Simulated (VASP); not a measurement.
# FeNi3 (Pm-3m) in VASP: further runs

Runs on FeNi3. Level: PBEsol. Tasks: single point.

Everything below comes from runs of VASP 6.6.1. Logs are shortened: lines on timing, memory, paths and dates and some standing lists are left out, and cuts for length are marked.

**1. The cell of the first run**

The structure is cubic, space group Pm-3m (No. 221). Conventional cell: a = 3.490 Å, b = 3.490 Å, c = 3.490 Å, α = 90.00°, β = 90.00°, γ = 90.00°. Ni (site symmetry 4/mmm) has 8 Ni at 2.47 Å and 4 Fe at 2.47 Å within 3.3 Å. Fe (site symmetry m-3m) has 12 Ni at 2.47 Å within 3.3 Å.

**2. Single point, PBEsol, collinear spin, ferromagnetic start**

Contents of INCAR:

```
SYSTEM = FeNi3
ALGO = Normal
EDIFF = 1E-6
ENCUT = 690
GGA = PS
GGA_COMPAT = .False.
ISIF = 2
ISMEAR = -1
ISPIN = 2
LASPH = .True.
LCHARG = .False.
LMAXMIX = 4
LORBIT = 11
LREAL = .False.
LWAVE = .False.
MAGMOM = 1 1 1 3
NBANDS = 47
NELM = 200
PREC = Accurate
SIGMA = 0.05
```

Contents of KPOINTS:

```
k-points
0
Gamma
  8 8 8
  0 0 0
```

Contents of POSCAR:

```
FeNi3
1.0
    3.4904798365      0.0000000000      0.0000000000
    0.0000000000      3.4904798365      0.0000000000
    0.0000000000      0.0000000000      3.4904798365
Ni Fe
3 1
Direct
    0.5000000000      0.5000000000      0.0000000000
    0.5000000000      0.0000000000      0.5000000000
    0.0000000000      0.5000000000      0.5000000000
    0.0000000000      0.0000000000      0.0000000000
```

Potentials or basis: VASP PAW PBE potentials, release 64 (Ni_sv_GW, Fe_sv).

On the command line:

```bash
$ cat potpaw_PBE.64/Ni_sv_GW/POTCAR potpaw_PBE.64/Fe_sv/POTCAR > POTCAR
$ mpirun -np 1 vasp_std > vasp.out
```

OUTCAR:

```text
SYSTEM = FeNi3
   EDIFF = 1E-6
   ENCUT = 690
   GGA = PS
   ISIF = 2
   ISMEAR = -1
   ISPIN = 2
   LASPH = .True.
   LORBIT = 11
   LREAL = .False.
   NELM = 200
   PREC = Accurate

 ion  position               nearest neighbor table
   1  0.500  0.500  0.000-   2 2.47   3 2.47   4 2.47   2 2.47   3 2.47   2 2.47   4 2.47   2 2.47
                             3 2.47   4 2.47   3 2.47   4 2.47
   2  0.500  0.000  0.500-   1 2.47   3 2.47   4 2.47   1 2.47   4 2.47   1 2.47   3 2.47   1 2.47
                             3 2.47   4 2.47   4 2.47   3 2.47
   3  0.000  0.500  0.500-   1 2.47   2 2.47   4 2.47   1 2.47   4 2.47   2 2.47   4 2.47   4 2.47
                             1 2.47   2 2.47   1 2.47   2 2.47
   4  0.000  0.000  0.000-   1 2.47   2 2.47   3 2.47   2 2.47   3 2.47   1 2.47   3 2.47   3 2.47
                             1 2.47   2 2.47   2 2.47   1 2.47

  LATTYP: Found a simple cubic cell.
 ALAT       =     3.4904798365

  Lattice vectors:

 A1 = (   3.4904798365,   0.0000000000,   0.0000000000)
 A2 = (   0.0000000000,   3.4904798365,   0.0000000000)
 A3 = (   0.0000000000,   0.0000000000,   3.4904798365)

Analysis of symmetry for initial positions (statically):
=====================================================================
 Subroutine PRICEL returns:
 Original cell was already a primitive cell.

 Routine SETGRP: Setting up the symmetry group for a
 simple cubic supercell.

 Subroutine GETGRP returns: Found 48 space group operations
 (whereof 48 operations were pure point group operations)
 out of a pool of 48 trial point group operations.

The static configuration has the point symmetry O_h .

Analysis of symmetry for dynamics (positions and initial velocities):
=====================================================================
 Subroutine PRICEL returns:
 Original cell was already a primitive cell.

 Routine SETGRP: Setting up the symmetry group for a
 simple cubic supercell.

 Subroutine GETGRP returns: Found 48 space group operations
 (whereof 48 operations were pure point group operations)
 out of a pool of 48 trial point group operations.

The dynamic configuration has the point symmetry O_h .

Analysis of structural, dynamic, and magnetic symmetry:
=====================================================================
 Subroutine PRICEL returns:
 Original cell was already a primitive cell.

 Routine SETGRP: Setting up the symmetry group for a
 simple cubic supercell.

 Subroutine GETGRP returns: Found 48 space group operations
 (whereof 48 operations were pure point group operations)
 out of a pool of 48 trial point group operations.

The overall configuration has the point symmetry O_h .

 Subroutine INISYM returns: Found 48 space group operations
 (whereof 48 operations are pure point group operations),
 and found     1 'primitive' translations

----------------------------------------------------------------------------------------

                                     Primitive cell

  volume of cell :      42.5261

  direct lattice vectors                    reciprocal lattice vectors
     3.490479837  0.000000000  0.000000000     0.286493562  0.000000000  0.000000000
     0.000000000  3.490479837  0.000000000     0.000000000  0.286493562  0.000000000
     0.000000000  0.000000000  3.490479837     0.000000000  0.000000000  0.286493562

  length of vectors
     3.490479837  3.490479837  3.490479837     0.286493562  0.286493562  0.286493562

  position of ions in fractional coordinates (direct lattice)
     0.500000000  0.500000000  0.000000000
     0.500000000  0.000000000  0.500000000
     0.000000000  0.500000000  0.500000000
     0.000000000  0.000000000  0.000000000

  ion indices of the primitive-cell ions
   primitive index   ion index
                 1           1
                 2           2
                 3           3
                 4           4

----------------------------------------------------------------------------------------

 KPOINTS: k-points

Automatic generation of k-mesh.
 Grid dimensions read from file:
 generate k-points for:    8    8    8

 Generating k-lattice:

  Cartesian coordinates                     Fractional coordinates (reciprocal lattice)
[... 20 lines left out ...]
  0.375000  0.000000  0.000000      6.000000
  0.500000  0.000000  0.000000      3.000000
  0.125000  0.125000  0.000000     12.000000
[... 16 lines left out ...]
  0.375000  0.375000  0.125000     24.000000
  0.500000  0.375000  0.125000     24.000000
 [... further k-points ...]
   k-points           NKPTS =     35   k-points in BZ     NKDIM =     35   number of bands    NBANDS=     47
   number of dos      NEDOS =    301   number of ions     NIONS =      4
   total plane-waves  NPLWV =  27000
   dimension x,y,z NGX =    30 NGY =   30 NGZ =   30
   dimension x,y,z NGXF=    60 NGYF=   60 NGZF=   60
   ions per type =               3   1
   NGX,Y,Z   is equivalent  to a cutoff of  14.29, 14.29, 14.29 a.u.
   NGXF,Y,Z  is equivalent  to a cutoff of  28.58, 28.58, 28.58 a.u.
 SYSTEM =  FeNi3
   PREC   = accura    normal or accurate (medium, high low for compatibility)
   ISTART =      0    job   : 0-new  1-cont  2-samecut
   ICHARG =      2    charge: 1-file 2-atom 10-const
   ISPIN  =      2    spin polarized calculation?
   LNONCOLLINEAR =      F non collinear calculations
   LSORBIT =      F    spin-orbit coupling
   LASPH  =      T    aspherical Exc in radial PAW
   ENCUT  =  690.0 eV  50.71 Ry    7.12 a.u.   7.48  7.48  7.48*2*pi/ulx,y,z
   NELM   =    200;   NELMIN=  2; NELMDL= -5     # of ELM steps
   EDIFF  = 0.1E-05   stopping-criterion for ELM
   LREAL  =      F    real-space projection
   EDIFFG = 0.1E-04   stopping-criterion for IOM
   NSW    =      0    number of steps for IOM
   IBRION =     -1    ionic relax: 0-MD 1-quasi-New 2-CG
   NFREE  =      0    steps in history (QN), initial steepest desc. (CG)
   ISIF   =      2    stress and relaxation
   ISYM   =      2    0-nonsym 1-usesym 2-fastsym
   POTIM  = 0.5000    time-step for ionic-motion
   TEBEG  =    0.0;   TEEND  =   0.0 temperature during run
   PSTRESS=    0.0 pullay stress
   NELECT =      70.0000    total number of electrons
   NUPDOWN=      -1.0000    fix difference up-down
   EMIN   =  10.00;   EMAX   =-10.00  energy-range for DOS
   EFERMI =   0.00;   METHOD = LEGACY
   ISMEAR =    -1;   SIGMA  =   0.05  broadening in eV -4-tet -1-fermi 0-gaus
   EFERMI_NEDOS =   21; number of points for ismear=-14 and -15
   IALGO  =     38    algorithm
   IMIX   =      4    mixing-type and parameters
     AMIX     =   0.40;   BMIX     =  1.00
     AMIX_MAG =   1.60;   BMIX_MAG =  1.00
  volume/ion in A,a.u.               =      10.63        71.75
  Fermi-wavevector in a.u.,A,eV,Ry     =   1.932958  3.652761 50.835801  3.736326
  Thomas-Fermi vector in A             =   2.964593
   LORBIT       =     11    0 simple, 1 ext, 2 COOP (PROOUT), +10 PAW based schemes
   GGA     = PS    functional components
   LHFCALC =     F    Hartree Fock is set to
   AEXX    =    0.0000 exact exchange contribution
   IVDW    =     0    specifies the selected vdW correction
   LEPSILON=     F    determine dielectric tensor
   LRPA    =     F    only Hartree local field effects (RPA)
 spin polarized calculation
  energy-cutoff  :      690.00
  volume of cell :       42.53
 maximum number of plane-waves:      1775
 NGX is ok and might be reduce to    30

 number of electron      69.9999919 magnetization       4.7324326

 Free energy of the ion-electron system (eV)
  ---------------------------------------------------
  ext. energy  EPLUGINS =         0.00000000
  ---------------------------------------------------
  free energy    TOTEN  =       -30.59402401 eV

  energy without entropy =      -30.56662315  energy(sigma->0) =      -30.58032358

 E-fermi :   9.5173     XC(G=0): -14.2506

 val. band max:        9.5094261716   @ k =   0.3750   0.1250   0.1250
 cond. band min:       9.5187032404   @ k =   0.5000   0.3750   0.0000
 fundamental gap:      0.0092770688
 Fermi energy:         9.5172733785

 spin component 1

 k-point     1 :       0.0000    0.0000    0.0000
  band No.  band energies     occupation
      1     -94.0255      1.00000
      2     -93.9889      1.00000
      3     -93.9889      1.00000
      4     -79.3217      1.00000
      5     -54.6122      1.00000
      6     -54.6122      1.00000
[... 1189 lines left out ...]
     46      23.6088      0.00000
     47      26.0706      0.00000

 [... further k-points ...]

 spin component 2

 k-point     1 :       0.0000    0.0000    0.0000
  band No.  band energies     occupation
      1     -93.1577      1.00000
      2     -93.1198      1.00000
      3     -93.1198      1.00000
      4     -76.0485      1.00000
      5     -53.7732      1.00000
      6     -53.7732      1.00000
[... 1189 lines left out ...]
     46      24.0666      0.00000
     47      26.3340      0.00000

 [... further k-points ...]

------------------------ aborting loop because EDIFF is reached ----------------------------------------

  FORCE on cell =-STRESS in cart. coord.  units (eV):
  Direction    XX          YY          ZZ          XY          YZ          ZX
  --------------------------------------------------------------------------------------
  -------------------------------------------------------------------------------------
  Total       -0.3571901     -0.3571901     -0.3571901     -0.0000000      0.0000000     -0.0000000
  in kB      -13.4571968    -13.4571968    -13.4571968     -0.0000000      0.0000000     -0.0000000
  external PRESSURE =     -13.4571968 kB  Pullay stress =       0.0000000 kB

 VOLUME and BASIS-vectors are now :
 -----------------------------------------------------------------------------
  energy-cutoff  :      690.00
  volume of cell :       42.53
      direct lattice vectors                 reciprocal lattice vectors
     3.490479837  0.000000000  0.000000000     0.286493562  0.000000000  0.000000000
     0.000000000  3.490479837  0.000000000     0.000000000  0.286493562  0.000000000
     0.000000000  0.000000000  3.490479837     0.000000000  0.000000000  0.286493562

 POSITION                                       TOTAL-FORCE (eV/Angst)
 -----------------------------------------------------------------------------------
      1.74524      1.74524      0.00000         0.000000      0.000000      0.000000
      1.74524      0.00000      1.74524         0.000000      0.000000      0.000000
      0.00000      1.74524      1.74524         0.000000      0.000000      0.000000
      0.00000      0.00000      0.00000         0.000000      0.000000      0.000000
 -----------------------------------------------------------------------------------
    total drift:                                0.000000      0.000000     -0.000000

  FREE ENERGIE OF THE ION-ELECTRON SYSTEM (eV)
  ---------------------------------------------------
  free  energy   TOTEN  =       -30.5940240122 eV

  energy  without entropy=      -30.5666231539  energy(sigma->0) =      -30.58032358

 total charge

# of ion       s       p       d       f       tot
--------------------------------------------------
    1        2.253   6.332   7.810   0.005  16.401
    2        2.253   6.332   7.810   0.005  16.401
    3        2.253   6.332   7.810   0.005  16.401
    4        2.190   6.037   5.466   0.000  13.693
--------------------------------------------------
tot          8.949  25.033  28.897   0.016  62.895

 magnetization (x)

# of ion       s       p       d       f       tot
--------------------------------------------------
    1       -0.006  -0.027   0.707   0.000   0.674
    2       -0.006  -0.027   0.707   0.000   0.674
    3       -0.006  -0.027   0.707   0.000   0.674
    4        0.010   0.006   2.743   0.000   2.759
--------------------------------------------------
tot         -0.009  -0.076   4.866   0.001   4.782
```

Run time: 5.8 min. Hardware: 1 thread of Intel Xeon Platinum 8259CL at 2.50GHz (Skylake/Cascade Lake), shared host; peak memory 0.32 GiB.

What came out:

```
Free energy                                           : -30.5940 eV
Pressure                                              : -1.3 GPa
Net moment                                            : 4.73 μB per cell
Site moments                                          : Ni +0.67; Fe +2.76 μB
Valence electrons inside the program's atomic spheres : Ni 16.40; Fe 13.69
```

Caveat: the PAW data sets were made with another functional, which shifts forces and pressure a little.

**3. Single point, PBEsol, collinear spin, antiferromagnetic start**

This run uses another cell than the first one, of 11.14 Å³/atom.

Contents of INCAR:

```
PREC = Accurate
ENCUT = 690
EDIFF = 1E-6
ISMEAR = -1
SIGMA = 0.05
LREAL = False
LASPH = True
NELM = 200
ALGO = Normal
ISIF = 2
LWAVE = False
LCHARG = False
ISPIN = 2
MAGMOM = 1 -0.5 1 -1.5
LORBIT = 11
LMAXMIX = 4
GGA = PS
NBANDS = 47
GGA_COMPAT = False
```

Contents of KPOINTS:

```
regular mesh
0
Gamma
  8 8 8
```

Contents of POSCAR:

```
FeNi3
1.0
    3.5450000000      0.0000000000      0.0000000000
    0.0000000000      3.5450000000      0.0000000000
    0.0000000000      0.0000000000      3.5450000000
Ni Fe
3 1
Direct
    0.5000000000      0.5000000000      0.0000000000
    0.5000000000      0.0000000000      0.5000000000
    0.0000000000      0.5000000000      0.5000000000
    0.0000000000      0.0000000000      0.0000000000
```

Potentials or basis: VASP PAW PBE potentials, release 64 (Ni_sv_GW, Fe_sv).

On the command line:

```bash
$ cat potpaw_PBE.64/Ni_sv_GW/POTCAR potpaw_PBE.64/Fe_sv/POTCAR > POTCAR
$ mpirun -np 1 vasp_std > vasp.out
```

Run time: 12 min. Hardware: 1 thread of Intel Xeon Platinum 8488C (Sapphire Rapids), shared host; peak memory 0.47 GiB.

Results (log left out):

- Free energy: -29.5021 eV
- Pressure: -18.5 GPa
- Band gap on the k mesh: zero (filled and empty bands overlap)
- Net moment: 0.00 μB per cell
- Valence electrons inside the program's atomic spheres: Ni 16.34; Fe 13.73

Levels at points of the mesh, in eV from the Fermi level:
Spin up:
```
           k point  band 31  band 32  band 33  band 34  band 35  band 36  band 37  band 38  band 39  band 40
(0.00, 0.00, 0.00)    -0.04    -0.04     0.33     0.33     0.63     0.63     0.63     2.43     2.43     2.43
(0.50, 0.00, 0.00)    -1.07    -0.67    -0.67    -0.60    -0.30    -0.05    -0.04     0.62     7.88     7.88
(0.00, 0.50, 0.00)    -1.07    -0.67    -0.67    -0.60    -0.30    -0.05    -0.04     0.62     7.88     7.88
(0.50, 0.50, 0.00)    -1.39    -1.07    -0.97    -0.50    -0.41    -0.41     1.21     1.21     1.82     1.94
(0.50, 0.00, 0.50)    -1.39    -1.07    -0.97    -0.50    -0.41    -0.41     1.21     1.21     1.82     1.94
(0.50, 0.50, 0.50)    -0.25    -0.25    -0.24    -0.24    -0.24     0.29     0.29     0.29     0.35     0.35
```
Spin down:
```csv
k point,band 32,band 33,band 34,band 35,band 36,band 37,band 38,band 39
"(0.00, 0.00, 0.00)",-0.04,0.32,0.33,0.64,0.64,0.64,2.43,2.43
"(0.50, 0.00, 0.00)",-0.67,-0.67,-0.60,-0.31,-0.05,-0.04,0.62,7.88
"(0.00, 0.50, 0.00)",-0.67,-0.67,-0.60,-0.30,-0.05,-0.04,0.62,7.88
"(0.50, 0.50, 0.00)",-1.07,-0.96,-0.50,-0.41,-0.41,1.21,1.21,1.82
"(0.50, 0.00, 0.50)",-1.07,-0.96,-0.50,-0.41,-0.41,1.21,1.21,1.82
"(0.50, 0.50, 0.50)",-0.25,-0.24,-0.24,-0.24,0.30,0.30,0.30,0.35
```

Caveat: the cell stands under tension; the moments typed at the start vanished in this run; the PAW data sets were made with another functional, which shifts forces and pressure a little.
